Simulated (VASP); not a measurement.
# Sm3Ta (P6_3/mcm) in VASP: single point with PBE

Aim: the single point of Sm3Ta with PBE.

Everything below comes from runs of VASP 6.6.1. Logs are shortened: lines on timing, memory, paths and dates and some standing lists are left out, and cuts for length are marked.

### 1 The cell of the first run

It takes space group P6_3/mcm (No. 193, hexagonal). Conventional cell: a = 6.732 Å, b = 6.732 Å, c = 5.986 Å, α = 90.00°, β = 90.00°, γ = 120.00°. Within 4.1 Å of Sm (site symmetry m2m) lie 2 Ta at 3.06 Å and 10 Sm at 3.30 to 4.01 Å. Ta (site symmetry -3m) has 2 Ta at 2.99 Å and 6 Sm at 3.06 Å within 3.9 Å.

The cell was generated, and may not be a known phase.

### 2 Single point, PBE

INCAR reads:

```
SYSTEM = Sm3Ta
ALGO     = Normal         ! electronic algorithm
EDIFF    = 1E-6           ! SCF threshold, eV
ENCUT    = 500            ! plane-wave cutoff, eV
GGA      = PE             ! functional
GGA_COMPAT= .FALSE.      
ISIF     = 2              ! what is computed and relaxed
ISMEAR   = 0              ! smearing method
LASPH    = .TRUE.         ! aspherical terms in the spheres
LCHARG   = .FALSE.        ! write CHGCAR
LMAXMIX  = 6              ! l up to which the mixer works
LREAL    = .FALSE.        ! projectors in reciprocal space
LWAVE    = .FALSE.        ! write WAVECAR
NBANDS   = 54             ! bands
NELM     = 200            ! most SCF steps
PREC     = Accurate       ! precision mode
SIGMA    = 0.1            ! smearing width, eV
```

KPOINTS reads:

```
k-points
0
G
  6 6 6
  0 0 0
```

POSCAR reads:

```
Sm3Ta
1.0
    6.7321715288      0.0000000000      0.0000000000
   -3.3660857644      5.8302315666      0.0000000000
    0.0000000000      0.0000000000      5.9855192411
Sm Ta
6 2
Direct
    0.3971896314      0.0000000000      0.2500000000
    0.3971896314      0.3971896314      0.7500000000
    0.0000000000      0.3971896314      0.2500000000
    0.6028103686      0.0000000000      0.7500000000
    0.6028103686      0.6028103686      0.2500000000
    0.0000000000      0.6028103686      0.7500000000
    0.0000000000      0.0000000000      0.0000000000
    0.0000000000      0.0000000000      0.5000000000
```

Potentials or basis: VASP PAW PBE potentials, release 64 (Sm_3, Ta_pv), 4f in core.

The run is started by

```console
$ cat potpaw_PBE.64/Sm_3/POTCAR potpaw_PBE.64/Ta_pv/POTCAR > POTCAR
$ mpirun -np 1 vasp_std > vasp.out
```

OUTCAR:

```text
SYSTEM = Sm3Ta
   EDIFF = 1E-6
   ENCUT = 500
   GGA = PE
   ISIF = 2
   ISMEAR = 0
   LASPH = .TRUE.
   LREAL = .FALSE.
   NELM = 200
   PREC = Accurate

 ion  position               nearest neighbor table
   1  0.397  0.000  0.250-   7 3.06   8 3.06   4 3.30   4 3.30   5 3.57   3 3.57   5 3.57   3 3.57

   2  0.397  0.397  0.750-   7 3.06   8 3.06   5 3.30   5 3.30   6 3.57   6 3.57   4 3.57   4 3.57

   3  0.000  0.397  0.250-   7 3.06   8 3.06   6 3.30   6 3.30   5 3.57   5 3.57   1 3.57   1 3.57

   4  0.603  0.000  0.750-   7 3.06   8 3.06   1 3.30   1 3.30   2 3.57   6 3.57   2 3.57   6 3.57

   5  0.603  0.603  0.250-   7 3.06   8 3.06   2 3.30   2 3.30   3 3.57   3 3.57   1 3.57   1 3.57

   6  0.000  0.603  0.750-   7 3.06   8 3.06   3 3.30   3 3.30   2 3.57   2 3.57   4 3.57   4 3.57

   7  0.000  0.000  0.000-   8 2.99   8 2.99   1 3.06   4 3.06   5 3.06   6 3.06   3 3.06   2 3.06

   8  0.000  0.000  0.500-   7 2.99   7 2.99   1 3.06   4 3.06   5 3.06   6 3.06   3 3.06   2 3.06

  LATTYP: Found a hexagonal cell.
 ALAT       =     6.7321715288
 C/A-ratio  =     0.8890919097

  Lattice vectors:

 A1 = (   6.7321715288,   0.0000000000,   0.0000000000)
 A2 = (  -3.3660857644,   5.8302315666,   0.0000000000)
 A3 = (   0.0000000000,   0.0000000000,   5.9855192411)

Analysis of symmetry for initial positions (statically):
=====================================================================
 Subroutine PRICEL returns:
 Original cell was already a primitive cell.

 Routine SETGRP: Setting up the symmetry group for a
 hexagonal supercell.

 Subroutine GETGRP returns: Found 24 space group operations
 (whereof 12 operations were pure point group operations)
 out of a pool of 24 trial point group operations.

The static configuration has the point symmetry D_3d.
 The point group associated with its full space group is D_6h.

Analysis of symmetry for dynamics (positions and initial velocities):
=====================================================================
 Subroutine PRICEL returns:
 Original cell was already a primitive cell.

 Routine SETGRP: Setting up the symmetry group for a
 hexagonal supercell.

 Subroutine GETGRP returns: Found 24 space group operations
 (whereof 12 operations were pure point group operations)
 out of a pool of 24 trial point group operations.

The dynamic configuration has the point symmetry D_3d.
 The point group associated with its full space group is D_6h.

 Subroutine INISYM returns: Found 24 space group operations
 (whereof 12 operations are pure point group operations),
 and found     1 'primitive' translations

----------------------------------------------------------------------------------------

                                     Primitive cell

  volume of cell :     234.9323

  direct lattice vectors                    reciprocal lattice vectors
     6.732171529  0.000000000  0.000000000     0.148540481  0.085759887  0.000000000
    -3.366085764  5.830231567  0.000000000     0.000000000  0.171519774  0.000000000
     0.000000000  0.000000000  5.985519241     0.000000000  0.000000000  0.167069883

  length of vectors
     6.732171529  6.732171529  5.985519241     0.171519774  0.171519774  0.167069883

  position of ions in fractional coordinates (direct lattice)
     0.397189631  0.000000000  0.250000000
     0.397189631  0.397189631  0.750000000
     0.000000000  0.397189631  0.250000000
     0.602810369  0.000000000  0.750000000
     0.602810369  0.602810369  0.250000000
     0.000000000  0.602810369  0.750000000
     0.000000000  0.000000000  0.000000000
     0.000000000  0.000000000  0.500000000

  ion indices of the primitive-cell ions
   primitive index   ion index
                 1           1
                 2           2
                 3           3
                 4           4
                 5           5
                 6           6
                 7           7
                 8           8

----------------------------------------------------------------------------------------

 KPOINTS: k-points

Automatic generation of k-mesh.
 Grid dimensions read from file:
 generate k-points for:    6    6    6

 Generating k-lattice:

  Cartesian coordinates                     Fractional coordinates (reciprocal lattice)
     0.024756747  0.014293314  0.000000000     0.166666667  0.000000000  0.000000000
     0.000000000  0.028586629  0.000000000     0.000000000  0.166666667  0.000000000
     0.000000000  0.000000000  0.027844981     0.000000000  0.000000000  0.166666667

  Length of vectors
     0.028586629  0.028586629  0.027844981

  Shift w.r.t. Gamma in fractional coordinates (k-lattice)
     0.000000000  0.000000000  0.000000000

 Subroutine IBZKPT returns following result:
 ===========================================

 Found     28 irreducible k-points:

 Following reciprocal coordinates:
            Coordinates               Weight
  0.000000  0.000000  0.000000      1.000000
  0.166667 -0.000000  0.000000      6.000000
  0.333333  0.000000  0.000000      6.000000
  0.500000 -0.000000  0.000000      3.000000
  0.166667  0.166667  0.000000      6.000000
  0.333333  0.166667  0.000000     12.000000
[... 16 lines left out ...]
  0.166667 -0.000000  0.500000      6.000000
  0.333333  0.000000  0.500000      6.000000
 [... further k-points ...]
   k-points           NKPTS =     28   k-points in BZ     NKDIM =     28   number of bands    NBANDS=     54
   number of dos      NEDOS =    301   number of ions     NIONS =      8
   total plane-waves  NPLWV = 120000
   dimension x,y,z NGX =    50 NGY =   50 NGZ =   48
   dimension x,y,z NGXF=   100 NGYF=  100 NGZF=   96
   ions per type =               6   2
   NGX,Y,Z   is equivalent  to a cutoff of  12.35, 12.35, 13.33 a.u.
   NGXF,Y,Z  is equivalent  to a cutoff of  24.69, 24.69, 26.66 a.u.
 SYSTEM =  Sm3Ta
   PREC   = accura    normal or accurate (medium, high low for compatibility)
   ISTART =      0    job   : 0-new  1-cont  2-samecut
   ICHARG =      2    charge: 1-file 2-atom 10-const
   ISPIN  =      1    spin polarized calculation?
   LNONCOLLINEAR =      F non collinear calculations
   LSORBIT =      F    spin-orbit coupling
   LASPH  =      T    aspherical Exc in radial PAW
   ENCUT  =  500.0 eV  36.75 Ry    6.06 a.u.  12.27 12.27 10.91*2*pi/ulx,y,z
   NELM   =    200;   NELMIN=  2; NELMDL= -5     # of ELM steps
   EDIFF  = 0.1E-05   stopping-criterion for ELM
   LREAL  =      F    real-space projection
   EDIFFG = 0.1E-04   stopping-criterion for IOM
   NSW    =      0    number of steps for IOM
   IBRION =     -1    ionic relax: 0-MD 1-quasi-New 2-CG
   NFREE  =      0    steps in history (QN), initial steepest desc. (CG)
   ISIF   =      2    stress and relaxation
   ISYM   =      2    0-nonsym 1-usesym 2-fastsym
   POTIM  = 0.5000    time-step for ionic-motion
   TEBEG  =    0.0;   TEEND  =   0.0 temperature during run
   PSTRESS=    0.0 pullay stress
   NELECT =      88.0000    total number of electrons
   NUPDOWN=      -1.0000    fix difference up-down
   EMIN   =  10.00;   EMAX   =-10.00  energy-range for DOS
   EFERMI =   0.00;   METHOD = LEGACY
   ISMEAR =     0;   SIGMA  =   0.10  broadening in eV -4-tet -1-fermi 0-gaus
   EFERMI_NEDOS =   21; number of points for ismear=-14 and -15
   IALGO  =     38    algorithm
   IMIX   =      4    mixing-type and parameters
     AMIX     =   0.40;   BMIX     =  1.00
     AMIX_MAG =   1.60;   BMIX_MAG =  1.00
  volume/ion in A,a.u.               =      29.37       198.18
  Fermi-wavevector in a.u.,A,eV,Ry     =   1.180107  2.230079 18.948194  1.392653
  Thomas-Fermi vector in A             =   2.316406
   LORBIT       =      0    0 simple, 1 ext, 2 COOP (PROOUT), +10 PAW based schemes
   GGA     = PE    functional components
   LHFCALC =     F    Hartree Fock is set to
   AEXX    =    0.0000 exact exchange contribution
   IVDW    =     0    specifies the selected vdW correction
   LEPSILON=     F    determine dielectric tensor
   LRPA    =     F    only Hartree local field effects (RPA)
 non-spin polarized calculation
 Gauss-broadening in eV      SIGMA  =   0.10
  energy-cutoff  :      500.00
  volume of cell :      234.93
 maximum number of plane-waves:      6012
 NGX is ok and might be reduce to    50
   NGX = 25   NGY = 25   NGZ = 21

 number of electron      88.0000002 magnetization

 Free energy of the ion-electron system (eV)
  ---------------------------------------------------
  ext. energy  EPLUGINS =         0.00000000
  ---------------------------------------------------
  free energy    TOTEN  =       -48.58136791 eV

  energy without entropy =      -48.51128225  energy(sigma->0) =      -48.54632508

 E-fermi :   3.3268     XC(G=0): -10.2718

 val. band max:        3.3258813132   @ k =   0.3333   0.3333   0.1667
 cond. band min:       3.3415541889   @ k =   0.3333   0.0000   0.0000
 fundamental gap:      0.0156728756
 Fermi energy:         3.3268038553

 k-point     1 :       0.0000    0.0000    0.0000
  band No.  band energies     occupation
      1     -37.5029      2.00000
      2     -37.4336      2.00000
      3     -37.4336      2.00000
      4     -37.3915      2.00000
      5     -37.3490      2.00000
      6     -37.3490      2.00000
[... 46 lines left out ...]
     53       5.0095      0.00000
     54       5.1343      0.00000

 k-point     2 :       0.1667   -0.0000    0.0000
  band No.  band energies     occupation
      1     -37.4992      2.00000
      2     -37.4380      2.00000
      3     -37.4343      2.00000
      4     -37.3886      2.00000
      5     -37.3512      2.00000
      6     -37.3485      2.00000
[... 46 lines left out ...]
     53       5.0323      0.00000
     54       5.0730      0.00000

 k-point     3 :       0.3333    0.0000    0.0000
  band No.  band energies     occupation
      1     -37.4894      2.00000
      2     -37.4489      2.00000
      3     -37.4355      2.00000
      4     -37.3813      2.00000
      5     -37.3573      2.00000
      6     -37.3475      2.00000
[... 46 lines left out ...]
     53       5.1643      0.00000
     54       5.3250      0.00000
[... 1084 lines left out ...]
 k-point    23 :       0.1667   -0.0000    0.5000
  band No.  band energies     occupation
      1     -37.4443      2.00000
      2     -37.4443      2.00000
      3     -37.3948      2.00000
      4     -37.3948      2.00000
      5     -37.3916      2.00000
      6     -37.3916      2.00000
[... 46 lines left out ...]
     53       4.9557      0.00000
     54       4.9557      0.00000

 k-point    24 :       0.3333    0.0000    0.5000
  band No.  band energies     occupation
      1     -37.4357      2.00000
      2     -37.4357      2.00000
      3     -37.4034      2.00000
      4     -37.4034      2.00000
      5     -37.3917      2.00000
      6     -37.3917      2.00000
[... 46 lines left out ...]
     53       4.9449      0.00000
     54       4.9450      0.00000

 [... further k-points ...]
[... 5 lines left out ...]
  --------------------------------------------------------------------------------------
  -------------------------------------------------------------------------------------
  Total        0.3864569      0.3864569      0.3839687      0.0000000      0.0000000      0.0000000
  in kB        2.6355352      2.6355352      2.6185661      0.0000000      0.0000000      0.0000000
  external PRESSURE =       2.6298788 kB  Pullay stress =       0.0000000 kB

 VOLUME and BASIS-vectors are now :
 -----------------------------------------------------------------------------
  energy-cutoff  :      500.00
  volume of cell :      234.93
      direct lattice vectors                 reciprocal lattice vectors
     6.732171529  0.000000000  0.000000000     0.148540481  0.085759887  0.000000000
    -3.366085764  5.830231567  0.000000000     0.000000000  0.171519774  0.000000000
     0.000000000  0.000000000  5.985519241     0.000000000  0.000000000  0.167069883

 POSITION                                       TOTAL-FORCE (eV/Angst)
 -----------------------------------------------------------------------------------
      2.67395      0.00000      1.49638         0.010352      0.000000      0.000000
      1.33697      2.31571      4.48914         0.005176      0.008965     -0.000000
     -1.33697      2.31571      1.49638        -0.005176      0.008965      0.000000
      4.05822      0.00000      4.48914        -0.010352     -0.000000     -0.000000
      2.02911      3.51452      1.49638        -0.005176     -0.008965      0.000000
     -2.02911      3.51452      4.48914         0.005176     -0.008965     -0.000000
      0.00000      0.00000      0.00000        -0.000000      0.000000      0.000000
      0.00000      0.00000      2.99276        -0.000000      0.000000      0.000000
 -----------------------------------------------------------------------------------
    total drift:                                0.000000      0.000000     -0.000000

  FREE ENERGIE OF THE ION-ELECTRON SYSTEM (eV)
  ---------------------------------------------------
  free  energy   TOTEN  =       -48.5813679145 eV

  energy  without entropy=      -48.5112822469  energy(sigma->0) =      -48.54632508
```

Wall time 2.9 min (1 thread of AMD EPYC 9R45 (Zen 5), shared host); peak memory 0.45 GiB.

What came out:

```yaml
Free_energy: -48.5814 eV
Pressure: 0.3 GPa
Largest_force: 0.010 eV/Å
Band_gap_on_the_k_mesh: zero (bands 44 and 45 overlap by 0.28 eV)
```

Forces in eV/Å, atoms in the order of the input:
```
Sm   0.010  0.000  0.000
Sm   0.005  0.009  0.000
Sm  -0.005  0.009  0.000
Sm  -0.010  0.000  0.000
Sm  -0.005 -0.009  0.000
Sm   0.005 -0.009  0.000
Ta   0.000  0.000  0.000
Ta   0.000  0.000  0.000
```

Levels at points of the mesh, in eV from the Fermi level:
```tsv
k point	band 40	band 41	band 42	band 43	band 44	band 45	band 46	band 47	band 48	band 49
(0.00, 0.00, 0.00)	-0.42	-0.12	-0.12	0.05	0.05	0.17	0.17	0.66	1.15	1.45
(0.50, 0.00, 0.00)	-0.52	-0.48	-0.27	-0.23	-0.23	-0.17	0.39	0.41	0.74	1.59
(0.00, 0.00, 0.50)	-0.67	-0.67	-0.67	-0.50	-0.50	0.03	0.03	0.09	0.09	0.09
(0.50, 0.00, 0.50)	-1.20	-0.50	-0.50	-0.16	-0.16	-0.09	-0.09	0.71	0.71	1.25
```

Caveat: spin-orbit coupling is left out, which moves the levels of the heavy elements; the 4f electrons are frozen in the core, so they carry no moment and show no levels.
